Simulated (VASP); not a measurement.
# GaN in VASP: single point with LDA

Aim: the single point of GaN with LDA.

All numbers are computed with VASP 6.6.1; they aren't measurements. Logs are shortened: lines on timing, memory, paths and dates and some standing lists are left out, and cuts for length are marked.

### Step 1. The cell of the first run

The cell holds a slab with vacuum, 2 atoms: a = 3.137 Å, b = 3.137 Å, c = 21.120 Å, α = 90.00°, β = 90.00°, γ = 120.00°.

### Step 2. Single point, LDA

The input, INCAR:

```
PREC     = Accurate       # precision mode
ENCUT    = 520            # plane-wave cutoff, eV
EDIFF    = 1E-6           # SCF threshold, eV
ISMEAR   = 0              # smearing method
SIGMA    = 0.04           # smearing width, eV
LREAL    = F              # projectors in reciprocal space
LASPH    = T              # aspherical terms in the spheres
NELM     = 120            # most SCF steps
ALGO     = Normal         # electronic algorithm
ISIF     = 2              # what is computed and relaxed
LWAVE    = F              # write WAVECAR
LCHARG   = F              # write CHGCAR
LDIPOL   = T            
IDIPOL   = 3            
DIPOL    = 0.5 0.5 0.645
NBANDS   = 16             # bands
GGA_COMPAT= F            
NELMDL   = -8
```

The input, KPOINTS:

```
regular mesh
0
Gamma
  12 12 1
```

The input, POSCAR:

```
GaN
1.0
    3.1369049912      0.0000000000      0.0000000000
   -1.5684524956      2.7166394116      0.0000000000
    0.0000000000      0.0000000000     21.1200000000
Ga N
1 1
Direct
    0.3333333333      0.6666666667      0.6442425727
    0.0000000000      0.0000000000      0.6452933907
```

Potentials or basis: VASP PAW LDA potentials, release 64 (Ga_d, N).

Run with:

```
$ cat potpaw_LDA.64/Ga_d/POTCAR potpaw_LDA.64/N/POTCAR > POTCAR
$ mpirun -np 1 vasp_std > vasp.out
```

OUTCAR:

```text
PREC = Accurate
   ENCUT = 520
   EDIFF = 1E-6
   ISMEAR = 0
   LREAL = F
   LASPH = T
   NELM = 120
   ISIF = 2
   NELMDL = -8

 ion  position               nearest neighbor table
   1  0.333  0.667  0.644-   2 1.81   2 1.81   2 1.81
   2  0.000  0.000  0.645-   1 1.81   1 1.81   1 1.81

  LATTYP: Found a hexagonal cell.
 ALAT       =     3.1369049912
 C/A-ratio  =     6.7327509310

  Lattice vectors:

 A1 = (   3.1369049912,   0.0000000000,   0.0000000000)
 A2 = (  -1.5684524956,   2.7166394116,   0.0000000000)
 A3 = (   0.0000000000,   0.0000000000,  21.1200000000)

Analysis of symmetry for initial positions (statically):
=====================================================================
 Subroutine PRICEL returns:
 Original cell was already a primitive cell.

 Routine SETGRP: Setting up the symmetry group for a
 hexagonal supercell.

 Subroutine GETGRP returns: Found  6 space group operations
 (whereof  6 operations were pure point group operations)
 out of a pool of 24 trial point group operations.

The static configuration has the point symmetry C_3v.

Analysis of symmetry for dynamics (positions and initial velocities):
=====================================================================
 Subroutine PRICEL returns:
 Original cell was already a primitive cell.

 Routine SETGRP: Setting up the symmetry group for a
 hexagonal supercell.

 Subroutine GETGRP returns: Found  6 space group operations
 (whereof  6 operations were pure point group operations)
 out of a pool of 24 trial point group operations.

The dynamic configuration has the point symmetry C_3v.

 Subroutine INISYM returns: Found  6 space group operations
 (whereof  6 operations are pure point group operations),
 and found     1 'primitive' translations

----------------------------------------------------------------------------------------

                                     Primitive cell

  volume of cell :     179.9813

  direct lattice vectors                    reciprocal lattice vectors
     3.136904991  0.000000000  0.000000000     0.318785555  0.184050926  0.000000000
    -1.568452496  2.716639412  0.000000000     0.000000000  0.368101853  0.000000000
     0.000000000  0.000000000 21.120000000     0.000000000  0.000000000  0.047348485

  length of vectors
     3.136904991  3.136904991 21.120000000     0.368101853  0.368101853  0.047348485

  position of ions in fractional coordinates (direct lattice)
     0.333333333  0.666666667  0.644242573
     0.000000000  0.000000000  0.645293391

  ion indices of the primitive-cell ions
   primitive index   ion index
                 1           1
                 2           2

----------------------------------------------------------------------------------------

 KPOINTS: regular mesh

Automatic generation of k-mesh.
 Grid dimensions read from file:
 generate k-points for:   12   12    1

 Generating k-lattice:

  Cartesian coordinates                     Fractional coordinates (reciprocal lattice)
     0.026565463  0.015337577  0.000000000     0.083333333  0.000000000  0.000000000
     0.000000000  0.030675154  0.000000000     0.000000000  0.083333333  0.000000000
     0.000000000  0.000000000  0.047348485     0.000000000  0.000000000  1.000000000

  Length of vectors
     0.030675154  0.030675154  0.047348485

  Shift w.r.t. Gamma in fractional coordinates (k-lattice)
     0.000000000  0.000000000  0.000000000

 Subroutine IBZKPT returns following result:
 ===========================================

 Found     19 irreducible k-points:

 Following reciprocal coordinates:
            Coordinates               Weight
  0.000000  0.000000  0.000000      1.000000
  0.083333  0.000000  0.000000      6.000000
  0.166667 -0.000000  0.000000      6.000000
  0.250000 -0.000000  0.000000      6.000000
  0.333333  0.000000  0.000000      6.000000
  0.416667  0.000000  0.000000      6.000000
[... 11 lines left out ...]
  0.333333  0.250000  0.000000     12.000000
  0.333333  0.333333  0.000000      2.000000
   k-points           NKPTS =     19   k-points in BZ     NKDIM =     19   number of bands    NBANDS=     16
   number of dos      NEDOS =    301   number of ions     NIONS =      2
   total plane-waves  NPLWV =  92160
   dimension x,y,z NGX =    24 NGY =   24 NGZ =  160
   dimension x,y,z NGXF=    48 NGYF=   48 NGZF=  320
   ions per type =               1   1
   NGX,Y,Z   is equivalent  to a cutoff of  12.72, 12.72, 12.59 a.u.
   NGXF,Y,Z  is equivalent  to a cutoff of  25.44, 25.44, 25.19 a.u.
 SYSTEM =  unknown system
   PREC   = accura    normal or accurate (medium, high low for compatibility)
   ISTART =      0    job   : 0-new  1-cont  2-samecut
   ICHARG =      2    charge: 1-file 2-atom 10-const
   ISPIN  =      1    spin polarized calculation?
   LNONCOLLINEAR =      F non collinear calculations
   LSORBIT =      F    spin-orbit coupling
   LASPH  =      T    aspherical Exc in radial PAW
   ENCUT  =  520.0 eV  38.22 Ry    6.18 a.u.   5.83  5.83 39.27*2*pi/ulx,y,z
   NELM   =    120;   NELMIN=  2; NELMDL= -8     # of ELM steps
   EDIFF  = 0.1E-05   stopping-criterion for ELM
   LREAL  =      F    real-space projection
   EDIFFG = 0.1E-04   stopping-criterion for IOM
   NSW    =      0    number of steps for IOM
   IBRION =     -1    ionic relax: 0-MD 1-quasi-New 2-CG
   NFREE  =      0    steps in history (QN), initial steepest desc. (CG)
   ISIF   =      2    stress and relaxation
   ISYM   =      2    0-nonsym 1-usesym 2-fastsym
   POTIM  = 0.5000    time-step for ionic-motion
   TEBEG  =    0.0;   TEEND  =   0.0 temperature during run
   PSTRESS=    0.0 pullay stress
   NELECT =      18.0000    total number of electrons
   NUPDOWN=      -1.0000    fix difference up-down
   EMIN   =  10.00;   EMAX   =-10.00  energy-range for DOS
   EFERMI =   0.00;   METHOD = LEGACY
   ISMEAR =     0;   SIGMA  =   0.04  broadening in eV -4-tet -1-fermi 0-gaus
   EFERMI_NEDOS =   21; number of points for ismear=-14 and -15
   IALGO  =     38    algorithm
   IMIX   =      4    mixing-type and parameters
     AMIX     =   0.40;   BMIX     =  1.00
     AMIX_MAG =   1.60;   BMIX_MAG =  1.00
  volume/ion in A,a.u.               =      89.99       607.29
  Fermi-wavevector in a.u.,A,eV,Ry     =   0.759900  1.436003  7.856662  0.577448
  Thomas-Fermi vector in A             =   1.858798
   LORBIT       =      0    0 simple, 1 ext, 2 COOP (PROOUT), +10 PAW based schemes
   GGA     = CA    functional components
   LHFCALC =     F    Hartree Fock is set to
   AEXX    =    0.0000 exact exchange contribution
   IVDW    =     0    specifies the selected vdW correction
   LEPSILON=     F    determine dielectric tensor
   LRPA    =     F    only Hartree local field effects (RPA)
 non-spin polarized calculation
 Gauss-broadening in eV      SIGMA  =   0.04
  energy-cutoff  :      520.00
  volume of cell :      179.98
 maximum number of plane-waves:      4876
 NGX is ok and might be reduce to    24
   NGX = 11   NGY = 11   NGZ = 79

 dipolmoment           0.000000      0.000000     -0.000000 electrons x Angstroem

 number of electron      18.0000008 magnetization

 dipolmoment           0.000000      0.000000      0.006610 electrons x Angstroem

 Free energy of the ion-electron system (eV)
  ---------------------------------------------------
  ext. energy  EPLUGINS =         0.00000000
  ---------------------------------------------------
  free energy    TOTEN  =       -12.93622561 eV

  energy without entropy =      -12.93622561  energy(sigma->0) =      -12.93622561

 E-fermi :  -4.1561     XC(G=0):  -2.1987

 val. band max:       -4.3225945321   @ k =   0.3333   0.3333   0.0000
 cond. band min:      -1.7716731354   @ k =   0.0000   0.0000   0.0000
 fundamental gap:      2.5509213967
 Fermi energy:        -4.1561432363

 k-point     1 :       0.0000    0.0000    0.0000
  band No.  band energies     occupation
      1     -19.8080      2.00000
      2     -17.7673      2.00000
      3     -17.7673      2.00000
      4     -17.4092      2.00000
      5     -17.4092      2.00000
      6     -16.6964      2.00000
[... 8 lines left out ...]
     15       3.0572      0.00000
     16       3.4135      0.00000

 k-point     2 :       0.0833    0.0000    0.0000
  band No.  band energies     occupation
      1     -19.7472      2.00000
      2     -17.7682      2.00000
      3     -17.7436      2.00000
      4     -17.4200      2.00000
      5     -17.4107      2.00000
      6     -16.6608      2.00000
[... 8 lines left out ...]
     15       3.2211      0.00000
     16       3.4877      0.00000

 k-point     3 :       0.1667   -0.0000    0.0000
  band No.  band energies     occupation
      1     -19.5856      2.00000
      2     -17.7623      2.00000
      3     -17.6778      2.00000
      4     -17.4492      2.00000
      5     -17.4148      2.00000
      6     -16.5464      2.00000
[... 8 lines left out ...]
     15       3.6719      0.00000
     16       3.7039      0.00000

 k-point     4 :       0.2500   -0.0000    0.0000
  band No.  band energies     occupation
      1     -19.3826      2.00000
      2     -17.7320      2.00000
      3     -17.5852      2.00000
      4     -17.4880      2.00000
      5     -17.4205      2.00000
      6     -16.3308      2.00000
[... 8 lines left out ...]
     15       4.0767      0.00000
     16       4.2065      0.00000
[... 229 lines left out ...]
 k-point    17 :       0.2500    0.2500    0.0000
  band No.  band energies     occupation
      1     -19.0482      2.00000
      2     -17.6822      2.00000
      3     -17.5385      2.00000
      4     -17.4564      2.00000
      5     -17.4077      2.00000
      6     -15.4041      2.00000
[... 8 lines left out ...]
     15       5.6985      0.00000
     16       5.7551      0.00000

 k-point    18 :       0.3333    0.2500    0.0000
  band No.  band energies     occupation
      1     -18.9983      2.00000
      2     -17.6618      2.00000
      3     -17.5431      2.00000
      4     -17.4668      2.00000
      5     -17.3962      2.00000
      6     -15.0978      2.00000
[... 8 lines left out ...]
     15       6.6357      0.00000
     16       6.6881      0.00000

 k-point    19 :       0.3333    0.3333    0.0000
  band No.  band energies     occupation
      1     -18.9763      2.00000
      2     -17.6617      2.00000
      3     -17.5398      2.00000
      4     -17.4755      2.00000
      5     -17.3972      2.00000
      6     -14.9698      2.00000
[... 8 lines left out ...]
     15       7.3582      0.00000
     16       7.8231      0.00000

------------------------ aborting loop because EDIFF is reached ----------------------------------------

 vacuum level on the upper side and lower side of the slab       (xc-potential included)        -0.079        -0.217

  FORCE on cell =-STRESS in cart. coord.  units (eV):
  Direction    XX          YY          ZZ          XY          YZ          ZX
  --------------------------------------------------------------------------------------
  -------------------------------------------------------------------------------------
  Total        0.8902058      0.8902058     -0.0183890      0.0000000      0.0000000      0.0000000
  in kB        7.9245341      7.9245341     -0.1636977      0.0000000      0.0000000      0.0000000
  external PRESSURE =       5.2284569 kB  Pullay stress =       0.0000000 kB

 VOLUME and BASIS-vectors are now :
 -----------------------------------------------------------------------------
  energy-cutoff  :      520.00
  volume of cell :      179.98
      direct lattice vectors                 reciprocal lattice vectors
     3.136904991  0.000000000  0.000000000     0.318785555  0.184050926  0.000000000
    -1.568452496  2.716639412  0.000000000     0.000000000  0.368101853  0.000000000
     0.000000000  0.000000000 21.120000000     0.000000000  0.000000000  0.047348485

 POSITION                                       TOTAL-FORCE (eV/Angst)
 -----------------------------------------------------------------------------------
     -0.00000      1.81109     13.60640         0.000000      0.000000      0.088122
      0.00000      0.00000     13.62860        -0.000000     -0.000000     -0.088122
 -----------------------------------------------------------------------------------
    total drift:                               -0.000005      0.000004      0.000477

  FREE ENERGIE OF THE ION-ELECTRON SYSTEM (eV)
  ---------------------------------------------------
  free  energy   TOTEN  =       -12.9362256145 eV

  energy  without entropy=      -12.9362256145  energy(sigma->0) =      -12.93622561

 vacuum level on the upper side and lower side of the slab         1.217         1.076
```

Wall time 2.8 min (1 thread of Intel Xeon 8481C, shared host); peak memory 0.25 GiB.

What came out:

* Free energy: -12.9362 eV
* Largest force: 0.088 eV/Å
* Band gap on the k mesh: 2.55 eV (least direct gap 2.72 eV)

Forces in eV/Å, atoms in the order of the input:
```
Ga   0.000  0.000  0.088
N    0.000  0.000 -0.088
```
